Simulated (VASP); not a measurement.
# Sr (Pm-3m) in VASP: notebook

The runs below take Sr through single point, with PBEsol.

Everything below comes from runs of VASP 6.6.1. Logs are shortened: lines on timing, memory, paths and dates and some standing lists are left out, and cuts for length are marked.

## (1) The cell of the first run

It takes space group Pm-3m (No. 221, cubic). The conventional cell has a = 3.599 Å, b = 3.599 Å, c = 3.599 Å, α = 90.00°, β = 90.00°, γ = 90.00°. Sr (site symmetry m-3m) has 6 Sr at 3.60 Å within 4.7 Å.

This isn't the form of Sr at room conditions, which is fcc.

## (2) Single point, PBEsol (Ba replaced by Sr, lengths x 0.944, strained)

INCAR reads:

```
  PREC = Accurate
  ENCUT = 500
  EDIFF = 1E-6
  ISMEAR = 0
  SIGMA = 0.1
  LREAL = F
  LASPH = T
  NELM = 120
  ALGO = Normal
  ISIF = 2
  LWAVE = F
  LCHARG = F
  GGA = PS
  NBANDS = 11
  GGA_COMPAT = F
```

KPOINTS reads:

```
Automatic mesh
0
Gamma
  12 12 12
```

POSCAR reads:

```
Sr
1.0
    3.5985139418      0.0000000000      0.0000000000
    0.0000000000      3.5985139418      0.0000000000
    0.0000000000      0.0000000000      3.5985139418
Sr
1
Direct
    0.0000000000      0.0000000000      0.0000000000
```

Potentials or basis: VASP PAW PBE potentials, release 64 (Sr_sv).

The run is started by

```bash
cat potpaw_PBE.64/Sr_sv/POTCAR > POTCAR
mpirun -np 1 vasp_std > vasp.out
```

OUTCAR:

```text
PREC = Accurate
   ENCUT = 500
   EDIFF = 1E-6
   ISMEAR = 0
   LREAL = F
   LASPH = T
   NELM = 120
   ISIF = 2
   GGA = PS

 ion  position               nearest neighbor table
   1  0.000  0.000  0.000-

  LATTYP: Found a simple cubic cell.
 ALAT       =     3.5985139418

  Lattice vectors:

 A1 = (   3.5985139418,   0.0000000000,   0.0000000000)
 A2 = (   0.0000000000,   3.5985139418,   0.0000000000)
 A3 = (   0.0000000000,   0.0000000000,   3.5985139418)

Analysis of symmetry for initial positions (statically):
=====================================================================
 Subroutine PRICEL returns:
 Original cell was already a primitive cell.

 Routine SETGRP: Setting up the symmetry group for a
 simple cubic supercell.

 Subroutine GETGRP returns: Found 48 space group operations
 (whereof 48 operations were pure point group operations)
 out of a pool of 48 trial point group operations.

The static configuration has the point symmetry O_h .

Analysis of symmetry for dynamics (positions and initial velocities):
=====================================================================
 Subroutine PRICEL returns:
 Original cell was already a primitive cell.

 Routine SETGRP: Setting up the symmetry group for a
 simple cubic supercell.

 Subroutine GETGRP returns: Found 48 space group operations
 (whereof 48 operations were pure point group operations)
 out of a pool of 48 trial point group operations.

The dynamic configuration has the point symmetry O_h .

 Subroutine INISYM returns: Found 48 space group operations
 (whereof 48 operations are pure point group operations),
 and found     1 'primitive' translations

----------------------------------------------------------------------------------------

                                     Primitive cell

  volume of cell :      46.5982

  direct lattice vectors                    reciprocal lattice vectors
     3.598513942  0.000000000  0.000000000     0.277892490  0.000000000  0.000000000
     0.000000000  3.598513942  0.000000000     0.000000000  0.277892490  0.000000000
     0.000000000  0.000000000  3.598513942     0.000000000  0.000000000  0.277892490

  length of vectors
     3.598513942  3.598513942  3.598513942     0.277892490  0.277892490  0.277892490

  position of ions in fractional coordinates (direct lattice)
     0.000000000  0.000000000  0.000000000

  ion indices of the primitive-cell ions
   primitive index   ion index
                 1           1

----------------------------------------------------------------------------------------

 KPOINTS: Automatic mesh

Automatic generation of k-mesh.
 Grid dimensions read from file:
 generate k-points for:   12   12   12

 Generating k-lattice:

  Cartesian coordinates                     Fractional coordinates (reciprocal lattice)
     0.023157708  0.000000000  0.000000000     0.083333333  0.000000000  0.000000000
     0.000000000  0.023157708  0.000000000     0.000000000  0.083333333  0.000000000
     0.000000000  0.000000000  0.023157708     0.000000000  0.000000000  0.083333333

  Length of vectors
     0.023157708  0.023157708  0.023157708

  Shift w.r.t. Gamma in fractional coordinates (k-lattice)
     0.000000000  0.000000000  0.000000000

 Subroutine IBZKPT returns following result:
 ===========================================

 Found     84 irreducible k-points:

 Following reciprocal coordinates:
            Coordinates               Weight
  0.000000  0.000000  0.000000      1.000000
  0.083333  0.000000  0.000000      6.000000
  0.166667  0.000000  0.000000      6.000000
  0.250000  0.000000  0.000000      6.000000
  0.333333  0.000000  0.000000      6.000000
  0.416667  0.000000  0.000000      6.000000
[... 16 lines left out ...]
  0.333333  0.333333  0.000000     12.000000
  0.416667  0.333333  0.000000     24.000000
 [... further k-points ...]
   k-points           NKPTS =     84   k-points in BZ     NKDIM =     84   number of bands    NBANDS=     11
   number of dos      NEDOS =    301   number of ions     NIONS =      1
   total plane-waves  NPLWV =  21952
   dimension x,y,z NGX =    28 NGY =   28 NGZ =   28
   dimension x,y,z NGXF=    56 NGYF=   56 NGZF=   56
   ions per type =               1
   NGX,Y,Z   is equivalent  to a cutoff of  12.94, 12.94, 12.94 a.u.
   NGXF,Y,Z  is equivalent  to a cutoff of  25.87, 25.87, 25.87 a.u.
 SYSTEM =  unknown system
   PREC   = accura    normal or accurate (medium, high low for compatibility)
   ISTART =      0    job   : 0-new  1-cont  2-samecut
   ICHARG =      2    charge: 1-file 2-atom 10-const
   ISPIN  =      1    spin polarized calculation?
   LNONCOLLINEAR =      F non collinear calculations
   LSORBIT =      F    spin-orbit coupling
   LASPH  =      T    aspherical Exc in radial PAW
   ENCUT  =  500.0 eV  36.75 Ry    6.06 a.u.   6.56  6.56  6.56*2*pi/ulx,y,z
   NELM   =    120;   NELMIN=  2; NELMDL= -5     # of ELM steps
   EDIFF  = 0.1E-05   stopping-criterion for ELM
   LREAL  =      F    real-space projection
   EDIFFG = 0.1E-04   stopping-criterion for IOM
   NSW    =      0    number of steps for IOM
   IBRION =     -1    ionic relax: 0-MD 1-quasi-New 2-CG
   NFREE  =      0    steps in history (QN), initial steepest desc. (CG)
   ISIF   =      2    stress and relaxation
   ISYM   =      2    0-nonsym 1-usesym 2-fastsym
   POTIM  = 0.5000    time-step for ionic-motion
   TEBEG  =    0.0;   TEEND  =   0.0 temperature during run
   PSTRESS=    0.0 pullay stress
   NELECT =      10.0000    total number of electrons
   NUPDOWN=      -1.0000    fix difference up-down
   EMIN   =  10.00;   EMAX   =-10.00  energy-range for DOS
   EFERMI =   0.00;   METHOD = LEGACY
   ISMEAR =     0;   SIGMA  =   0.10  broadening in eV -4-tet -1-fermi 0-gaus
   EFERMI_NEDOS =   21; number of points for ismear=-14 and -15
   IALGO  =     38    algorithm
   IMIX   =      4    mixing-type and parameters
     AMIX     =   0.40;   BMIX     =  1.00
     AMIX_MAG =   1.60;   BMIX_MAG =  1.00
  volume/ion in A,a.u.               =      46.60       314.46
  Fermi-wavevector in a.u.,A,eV,Ry     =   0.980133  1.852183 13.070580  0.960661
  Thomas-Fermi vector in A             =   2.111040
   LORBIT       =      0    0 simple, 1 ext, 2 COOP (PROOUT), +10 PAW based schemes
   GGA     = PS    functional components
   LHFCALC =     F    Hartree Fock is set to
   AEXX    =    0.0000 exact exchange contribution
   IVDW    =     0    specifies the selected vdW correction
   LEPSILON=     F    determine dielectric tensor
   LRPA    =     F    only Hartree local field effects (RPA)
 non-spin polarized calculation
 Gauss-broadening in eV      SIGMA  =   0.10
  energy-cutoff  :      500.00
  volume of cell :       46.60
 maximum number of plane-waves:      1213
 NGX is ok and might be reduce to    28

 number of electron      10.0000000 magnetization

 Free energy of the ion-electron system (eV)
  ---------------------------------------------------
  ext. energy  EPLUGINS =         0.00000000
  ---------------------------------------------------
  free energy    TOTEN  =        -1.43327471 eV

  energy without entropy =       -1.42857290  energy(sigma->0) =       -1.43092380

 E-fermi :   1.8821     XC(G=0):  -7.9513

 val. band max:        1.8729585278   @ k =   0.5000   0.3333   0.3333
 cond. band min:       1.9005332200   @ k =   0.5000   0.0833   0.0833
 fundamental gap:      0.0275746922
 Fermi energy:         1.8821481274

 k-point     1 :       0.0000    0.0000    0.0000
  band No.  band energies     occupation
      1     -34.5473      2.00000
      2     -16.3223      2.00000
      3     -16.3223      2.00000
      4     -16.3223      2.00000
      5      -1.7248      2.00000
      6       2.5271      0.00000
      7       2.5271      0.00000
      8       7.7229      0.00000
      9       7.7229      0.00000
     10       7.7229      0.00000
     11      10.5253      0.00000

 k-point     2 :       0.0833    0.0000    0.0000
  band No.  band energies     occupation
      1     -34.5444      2.00000
      2     -16.3597      2.00000
      3     -16.3192      2.00000
      4     -16.3192      2.00000
      5      -1.6136      2.00000
      6       2.5662      0.00000
      7       2.6022      0.00000
      8       7.4337      0.00000
      9       7.4337      0.00000
     10       7.7390      0.00000
     11       9.9905      0.00000

 k-point     3 :       0.1667    0.0000    0.0000
  band No.  band energies     occupation
      1     -34.5368      2.00000
      2     -16.4604      2.00000
      3     -16.3105      2.00000
      4     -16.3105      2.00000
      5      -1.2960      2.00000
      6       2.6771      0.00000
      7       2.7785      0.00000
      8       6.8431      0.00000
      9       6.8431      0.00000
     10       7.7835      0.00000
     11       9.0938      0.00000

 k-point     4 :       0.2500    0.0000    0.0000
  band No.  band energies     occupation
      1     -34.5262      2.00000
      2     -16.5941      2.00000
      3     -16.2987      2.00000
      4     -16.2987      2.00000
      5      -0.8130      2.00000
      6       2.8395      0.00000
      7       2.8952      0.00000
      8       6.2514      0.00000
      9       6.2514      0.00000
     10       7.8457      0.00000
     11       8.4976      0.00000
[... 239 lines left out ...]
 k-point    22 :       0.5000    0.2500    0.0000
  band No.  band energies     occupation
      1     -34.4847      2.00000
      2     -16.8124      2.00000
      3     -16.5313      2.00000
      4     -16.2525      2.00000
      5       1.5665      1.99999
      6       1.7624      1.90962
      7       3.9861      0.00000
      8       4.9666      0.00000
      9       5.6368      0.00000
     10       6.7573      0.00000
     11       9.3553      0.00000

 k-point    23 :       0.3333    0.3333    0.0000
  band No.  band energies     occupation
      1     -34.4848      2.00000
      2     -16.6784      2.00000
      3     -16.6655      2.00000
      4     -16.2527      2.00000
      5       0.9255      2.00000
      6       2.4946      0.00000
      7       4.2459      0.00000
      8       4.7311      0.00000
      9       6.0468      0.00000
     10       6.2974      0.00000
     11       9.2281      0.00000

 k-point    24 :       0.4167    0.3333    0.0000
  band No.  band energies     occupation
      1     -34.4772      2.00000
      2     -16.7613      2.00000
      3     -16.6590      2.00000
      4     -16.2443      2.00000
      5       1.2212      2.00000
      6       2.3457      0.00000
      7       4.4191      0.00000
      8       4.8620      0.00000
      9       5.8668      0.00000
     10       6.2867      0.00000
     11       9.1756      0.00000

 [... further k-points ...]

------------------------ aborting loop because EDIFF is reached ----------------------------------------

  FORCE on cell =-STRESS in cart. coord.  units (eV):
  Direction    XX          YY          ZZ          XY          YZ          ZX
  --------------------------------------------------------------------------------------
  -------------------------------------------------------------------------------------
  Total        0.3779779      0.3779779      0.3779779      0.0000000     -0.0000000      0.0000000
  in kB       12.9959334     12.9959334     12.9959334      0.0000000     -0.0000000      0.0000000
  external PRESSURE =      12.9959334 kB  Pullay stress =       0.0000000 kB

 VOLUME and BASIS-vectors are now :
 -----------------------------------------------------------------------------
  energy-cutoff  :      500.00
  volume of cell :       46.60
      direct lattice vectors                 reciprocal lattice vectors
     3.598513942  0.000000000  0.000000000     0.277892490  0.000000000  0.000000000
     0.000000000  3.598513942  0.000000000     0.000000000  0.277892490  0.000000000
     0.000000000  0.000000000  3.598513942     0.000000000  0.000000000  0.277892490

 POSITION                                       TOTAL-FORCE (eV/Angst)
 -----------------------------------------------------------------------------------
      0.00000      0.00000      0.00000         0.000000      0.000000      0.000000
 -----------------------------------------------------------------------------------
    total drift:                               -0.000000     -0.000000     -0.000000

  FREE ENERGIE OF THE ION-ELECTRON SYSTEM (eV)
  ---------------------------------------------------
  free  energy   TOTEN  =        -1.4332747092 eV

  energy  without entropy=       -1.4285728972  energy(sigma->0) =       -1.43092380
```

Run time: 16 s. Hardware: 1 thread of Intel Xeon 8481C, shared host; peak memory 0.18 GiB.

Results:

| Property | Result |
| --- | --- |
| Free energy | -1.4333 eV |
| Pressure | 1.3 GPa |
| Band gap on the k mesh | zero (bands 5 and 6 overlap by 0.54 eV) |

Caveat: the cell differs from its parent crystal (Ba replaced by Sr, lengths x 0.944, strained); the PAW data sets were made with another functional, which shifts forces and pressure a little.

## (3) Single point, PBEsol

This run uses another cell than the first one, of 54.90 Å³/atom.

INCAR reads:

```
PREC = Accurate ; ENCUT = 500
EDIFF = 1E-6 ; ISMEAR = -5
SIGMA = 0.1 ; LREAL = F
LASPH = T ; NELM = 120
ALGO = Normal ; ISIF = 2
LWAVE = F ; LCHARG = F
GGA = PS ; NBANDS = 11
GGA_COMPAT = F
```

KPOINTS is that of step 2.

POSCAR reads:

```
Sr
1.0
    3.8007412369      0.0000000000      0.0000000000
    0.0000000000      3.8007412369      0.0000000000
    0.0000000000      0.0000000000      3.8007412369
Sr
1
Direct
    0.0000000000      0.0000000000      0.0000000000
```

Potentials or basis: VASP PAW PBE potentials, release 64 (Sr_sv).

The run is started by

```bash
cat potpaw_PBE.64/Sr_sv/POTCAR > POTCAR
mpirun -np 1 vasp_std > vasp.out
```

Wall time 18 s (1 thread of Intel Xeon 8481C, shared host); peak memory 0.19 GiB.

Results (log left out):

| Quantity | Value |
| --- | --- |
| Free energy | -1.4509 eV |
| Pressure | -0.4 GPa |
| Band gap on the k mesh | zero (bands 5 and 6 overlap by 0.81 eV) |

Levels at points of the mesh, in eV from the Fermi level:
| k point | band 1 | band 2 | band 3 | band 4 | band 5 | band 6 | band 7 | band 8 | band 9 | band 10 |
| --- | --- | --- | --- | --- | --- | --- | --- | --- | --- | --- |
| (0.00, 0.00, 0.00) | -36.71 | -18.56 | -18.56 | -18.56 | -3.47 | 0.67 | 0.67 | 5.08 | 5.08 | 5.08 |
| (0.50, 0.00, 0.00) | -36.68 | -18.88 | -18.53 | -18.53 | -1.25 | -0.14 | 1.26 | 3.15 | 3.15 | 5.28 |
| (0.50, 0.50, 0.00) | -36.66 | -18.84 | -18.84 | -18.50 | -0.53 | 0.72 | 2.40 | 2.40 | 3.60 | 3.60 |
| (0.50, 0.50, 0.50) | -36.64 | -18.80 | -18.80 | -18.80 | 0.51 | 0.51 | 0.51 | 4.60 | 5.33 | 5.33 |

Caveat: the PAW data sets were made with another functional, which shifts forces and pressure a little; tetrahedron occupations give inexact forces and stress in metals.

The gap in the log of VASP goes by the Fermi energy; the results here count the filled bands.